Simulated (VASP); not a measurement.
# HCI3 (P6_3) in VASP: single point with HSE06

Aim: the single point of HCI3 with HSE06.

Everything below comes from runs of VASP 6.6.1. Logs are shortened: lines on timing, memory, paths and dates and some standing lists are left out, and cuts for length are marked.

### Step 1. The cell of the first run

Symmetry: P6_3, No. 173, hexagonal system. The conventional cell has a = 6.942 Å, b = 6.942 Å, c = 7.653 Å, α = 90.00°, β = 90.00°, γ = 120.00°. Within 2.9 Å of I (site symmetry 1) lie 1 C at 2.21 Å and 1 H at 2.77 Å. Within 1.5 Å of C (site symmetry 3) lie 1 H at 1.09 Å. Within 1.5 Å of H (site symmetry 3) lie 1 C at 1.09 Å.

### Step 2. Single point, HSE06

The input, POSCAR:

```
HCI3
1.0
    3.4708250000      6.0116410000      0.0000000000
   -3.4708250000      6.0116410000      0.0000000000
    0.0000000000      0.0000000000      7.6530920000
I C H
6 2 2
Direct
    0.3560000000      0.6880000000      0.0000000000
    0.3120000000      0.0440000000      0.5000000000
    0.9560000000      0.3560000000      0.0000000000
    0.6440000000      0.3120000000      0.5000000000
    0.6880000000      0.9560000000      0.0000000000
    0.0440000000      0.6440000000      0.5000000000
    0.6666700000      0.6666600000      0.0960000000
    0.3333400000      0.3333300000      0.5960000000
    0.6666700000      0.6666600000      0.2390000000
    0.3333400000      0.3333300000      0.7390000000
```

The input, INCAR.step1:

```
SYSTEM = HCI3
PREC = Accurate
ENCUT = 520
EDIFF = 1E-5
ISMEAR = 1
SIGMA = 0.0674
LREAL = .False.
LASPH = .True.
NELM = 120
ALGO = Normal
ISIF = 2
LWAVE = .True.
NBANDS = 37
GGA = PE
GGA_COMPAT = .False.
```

The input, INCAR.step2:

```
SYSTEM = HCI3
PREC = Accurate
ENCUT = 520
EDIFF = 1E-6
ISMEAR = 1
SIGMA = 0.0674
LREAL = .False.
LASPH = .True.
NELM = 120
ALGO = Normal
ISIF = 2
LWAVE = .False.
LCHARG = .True.
GGA = PE
LHFCALC = .True.
HFSCREEN = 0.2079
PRECFOCK = Fast
LELF = .True.
LVHAR = .True.
NBANDS = 37
ISTART = 1
GGA_COMPAT = .False.
```

The input, KPOINTS:

```
regular mesh
0
Gamma
  2 2 1
  0 0 0
```

Potentials or basis: VASP PAW PBE potentials, release 64 (I, C, H).

Run with:

```console
$ cat potpaw_PBE.64/I/POTCAR potpaw_PBE.64/C/POTCAR potpaw_PBE.64/H/POTCAR > POTCAR
$ cp INCAR.step1 INCAR
$ mpirun -np 1 vasp_std > vasp.out
$ cp INCAR.step2 INCAR
$ mpirun -np 1 vasp_std > vasp.out
```

OUTCAR:

```text
SYSTEM = HCI3
   PREC = Accurate
   ENCUT = 520
   EDIFF = 1E-6
   ISMEAR = 1
   LREAL = .False.
   LASPH = .True.
   NELM = 120
   ISIF = 2
   GGA = PE
   LHFCALC = .True.
   HFSCREEN = 0.2079
   PRECFOCK = Fast
   ISTART = 1

 ion  position               nearest neighbor table
   1  0.356  0.688  0.000-   7 2.21
   2  0.312  0.044  0.500-   8 2.21
   3  0.956  0.356  0.000-   7 2.21
   4  0.644  0.312  0.500-   8 2.21
   5  0.688  0.956  0.000-   7 2.21
   6  0.044  0.644  0.500-   8 2.21
   7  0.667  0.667  0.096-   9 1.09   3 2.21   1 2.21   5 2.21
   8  0.333  0.333  0.596-  10 1.09   4 2.21   2 2.21   6 2.21
   9  0.667  0.667  0.239-   7 1.09
  10  0.333  0.333  0.739-   8 1.09

  LATTYP: Found a hexagonal cell.
 ALAT       =     6.9416463244
 C/A-ratio  =     1.1024894733

  Lattice vectors:

 A1 = (   3.4708250000,  -6.0116410000,   0.0000000000)
 A2 = (   3.4708250000,   6.0116410000,   0.0000000000)
 A3 = (   0.0000000000,   0.0000000000,   7.6530920000)

Analysis of symmetry for initial positions (statically):
=====================================================================
 Subroutine PRICEL returns:
 Original cell was already a primitive cell.

 Routine SETGRP: Setting up the symmetry group for a
 hexagonal supercell.

 Subroutine GETGRP returns: Found  1 space group operations
 (whereof  1 operations were pure point group operations)
 out of a pool of 24 trial point group operations.

The static configuration has the point symmetry C_1 .

Analysis of symmetry for dynamics (positions and initial velocities):
=====================================================================
 Subroutine PRICEL returns:
 Original cell was already a primitive cell.

 Routine SETGRP: Setting up the symmetry group for a
 hexagonal supercell.

 Subroutine GETGRP returns: Found  1 space group operations
 (whereof  1 operations were pure point group operations)
 out of a pool of 24 trial point group operations.

The dynamic configuration has the point symmetry C_1 .

 Subroutine INISYM returns: Found  1 space group operations
 (whereof  1 operations are pure point group operations),
[... 101 lines left out ...]
   PSTRESS=    0.0 pullay stress
   NELECT =      52.0000    total number of electrons
   NUPDOWN=      -1.0000    fix difference up-down
   EMIN   =  10.00;   EMAX   =-10.00  energy-range for DOS
   EFERMI =   0.00;   METHOD = LEGACY
   ISMEAR =     1;   SIGMA  =   0.07  broadening in eV -4-tet -1-fermi 0-gaus
   EFERMI_NEDOS =   21; number of points for ismear=-14 and -15
   IALGO  =     38    algorithm
   IMIX   =      1    mixing-type and parameters
     AMIX     =   0.40;   BMIX     =  1.00
     AMIX_MAG =   1.60;   BMIX_MAG =  1.00
  volume/ion in A,a.u.               =      31.94       215.52
  Fermi-wavevector in a.u.,A,eV,Ry     =   0.893947  1.689315 10.872974  0.799141
  Thomas-Fermi vector in A             =   2.016089
   LORBIT       =      0    0 simple, 1 ext, 2 COOP (PROOUT), +10 PAW based schemes
   GGA     = PE    functional components
   LHFCALC =     T    Hartree Fock is set to
   PRECFOCK=fast      Normal, Fast or Accurate (Low or Medium for compatibility)
   ENCUT4O =  -1.0   cutoff for four orbital integrals eV
   NKREDX  =     1    reduce k-point grid by
   NKREDY  =     1    reduce k-point grid by
   NKREDZ  =     1    reduce k-point grid by
   AEXX    =    0.2500 exact exchange contribution
   HFSCREEN=    0.2079 screening length (either q_TF or 0.3 A-1)
   HFSCREENC=   0.2079 screening length for correlation (either q_TF or 0.3 A-1)
   ENCUTFOCK=  -1.0 apply spherical cutoff to Coloumb kernel
   IVDW    =     0    specifies the selected vdW correction
   LEPSILON=     F    determine dielectric tensor
   LRPA    =     F    only Hartree local field effects (RPA)
 non-spin polarized calculation
 Methfessel and Paxton  Order N= 1 SIGMA  =   0.07
  energy-cutoff  :      520.00
  volume of cell :      319.37
 maximum number of plane-waves:      8603
 NGX is ok and might be reduce to    54

 number of electron      52.0000006 magnetization

 Free energy of the ion-electron system (eV)
  ---------------------------------------------------
  ext. energy  EPLUGINS =         0.00000000
  ---------------------------------------------------
  free energy    TOTEN  =       -38.15548080 eV

  energy without entropy =      -38.16137654  energy(sigma->0) =      -38.15744605

 E-fermi :   0.5902     XC(G=0):  -6.4101

 val. band max:        0.5439604395   @ k =   0.0000   0.0000   0.0000
 cond. band min:       3.6566420857   @ k =   0.0000   0.0000   0.0000
 fundamental gap:      3.1126816462
 Fermi energy:         0.5901928858

 k-point     1 :       0.0000    0.0000    0.0000
  band No.  band energies     occupation
      1     -14.6058      2.00000
      2     -14.3946      2.00000
      3     -11.8956      2.00000
      4     -11.8956      2.00000
      5     -11.8789      2.00000
      6     -11.8788      2.00000
[... 149 lines left out ...]
     36       8.9531      0.00000
     37       9.0935      0.00000

------------------------ aborting loop because EDIFF is reached ----------------------------------------

  FORCE on cell =-STRESS in cart. coord.  units (eV):
  Direction    XX          YY          ZZ          XY          YZ          ZX
  --------------------------------------------------------------------------------------
  -------------------------------------------------------------------------------------
  Total       -4.7551741     -4.7394821     -2.6617007      0.0009062     -0.0000140     -0.0006157
  in kB      -23.8552691    -23.7765473    -13.3529469      0.0045459     -0.0000704     -0.0030890
  external PRESSURE =     -20.3282544 kB  Pullay stress =       0.0000000 kB

 VOLUME and BASIS-vectors are now :
 -----------------------------------------------------------------------------
  energy-cutoff  :      520.00
  volume of cell :      319.37
      direct lattice vectors                 reciprocal lattice vectors
     3.470825000  6.011641000  0.000000000     0.144057969  0.083171966  0.000000000
    -3.470825000  6.011641000  0.000000000    -0.144057969  0.083171966  0.000000000
     0.000000000  0.000000000  7.653092000     0.000000000  0.000000000  0.130666141

 POSITION                                       TOTAL-FORCE (eV/Angst)
 -----------------------------------------------------------------------------------
     -1.15231      6.27615      0.00000         0.449937      0.829547      0.573740
      0.93018      2.14014      3.82655        -0.493361      0.804354      0.573704
      2.08250      7.88727      0.00000        -0.943106     -0.025006      0.573674
      1.15231      5.74713      3.82655        -0.449758     -0.829411      0.573664
     -0.93018      9.88314      0.00000         0.493517     -0.804477      0.573786
     -2.08250      4.13601      3.82655         0.943492      0.024993      0.573830
      0.00003      8.01550      0.73470        -0.000293     -0.000009     -1.423253
      0.00003      4.00778      4.56124        -0.000335     -0.000003     -1.423250
      0.00003      8.01550      1.82909        -0.000050      0.000047     -0.297950
      0.00003      4.00778      5.65563        -0.000044     -0.000035     -0.297947
 -----------------------------------------------------------------------------------
    total drift:                                0.000001     -0.000003     -0.009063

  FREE ENERGIE OF THE ION-ELECTRON SYSTEM (eV)
  ---------------------------------------------------
  free  energy   TOTEN  =       -38.1554808026 eV

  energy  without entropy=      -38.1613765390  energy(sigma->0) =      -38.15744605
```

OUTCAR.step1:

```text
SYSTEM = HCI3
   PREC = Accurate
   ENCUT = 520
   EDIFF = 1E-5
   ISMEAR = 1
   LREAL = .False.
   LASPH = .True.
   NELM = 120
[... 390 lines left out ...]
      0.00003      4.00778      4.56124        -0.000295     -0.000143     -1.294398
      0.00003      8.01550      1.82909        -0.000045      0.000028     -0.036043
      0.00003      4.00778      5.65563        -0.000037     -0.000010     -0.036007
 -----------------------------------------------------------------------------------
    total drift:                                0.000001     -0.000019     -0.002271

  FREE ENERGIE OF THE ION-ELECTRON SYSTEM (eV)
  ---------------------------------------------------
  free  energy   TOTEN  =       -31.0408609152 eV

  energy  without entropy=      -31.0497723674  energy(sigma->0) =      -31.04383140
```

OSZICAR.step1:

```text
N       E                     dE             d eps       ncg     rms          rms(c)
DAV:   1     0.307325491299E+03    0.30733E+03   -0.19753E+04   296   0.114E+03
DAV:   2    -0.181548550546E+01   -0.30914E+03   -0.30091E+03   385   0.189E+02
DAV:   3    -0.319564943104E+02   -0.30141E+02   -0.29836E+02   379   0.653E+01
DAV:   4    -0.327681229421E+02   -0.81163E+00   -0.80953E+00   360   0.129E+01
DAV:   5    -0.327918702144E+02   -0.23747E-01   -0.23745E-01   358   0.226E+00    0.160E+01
DAV:   6    -0.311808929268E+02    0.16110E+01   -0.18845E+00   326   0.900E+00    0.731E+00
DAV:   7    -0.310732842899E+02    0.10761E+00   -0.16140E+00   331   0.529E+00    0.577E+00
DAV:   8    -0.310445965871E+02    0.28688E-01   -0.18169E-01   344   0.188E+00    0.282E+00
DAV:   9    -0.310408035506E+02    0.37930E-02   -0.39429E-02   355   0.105E+00    0.883E-01
DAV:  10    -0.310408453843E+02   -0.41834E-04   -0.92620E-03   344   0.415E-01    0.522E-01
DAV:  11    -0.310407129532E+02    0.13243E-03   -0.18409E-03   363   0.198E-01    0.264E-01
DAV:  12    -0.310408531264E+02   -0.14017E-03   -0.68634E-04   368   0.115E-01    0.379E-02
DAV:  13    -0.310408609152E+02   -0.77888E-05   -0.35854E-05   299   0.287E-02
   1 F= -.31040861E+02 E0= -.31043831E+02  d E =0.891145E-02
```

Run time: 5.2 min. Hardware: 1 thread of Intel Xeon (Emerald Rapids), shared host; peak memory 0.58 GiB.

Results:

| Quantity | Value |
| --- | --- |
| Free energy | -38.1555 eV |
| Pressure | -2.0 GPa |
| Largest force | 1.423 eV/Å |
| Band gap on the k mesh | 3.11 eV |

Forces on the atoms (eV/Å):
```
I    0.450  0.830  0.574
I   -0.493  0.804  0.574
I   -0.943 -0.025  0.574
I   -0.450 -0.829  0.574
I    0.494 -0.804  0.574
I    0.943  0.025  0.574
C    0.000  0.000 -1.423
C    0.000  0.000 -1.423
H    0.000  0.000 -0.298
H    0.000  0.000 -0.298
```

Caveat: the k points lie up to 0.82 Å⁻¹ apart; this functional lacks dispersion, which holds the molecules together, so the pressure and a relaxed volume are unreliable; the PAW data sets were made with another functional, which shifts forces and pressure a little; spin-orbit coupling is left out, which moves the levels of the heavy elements.
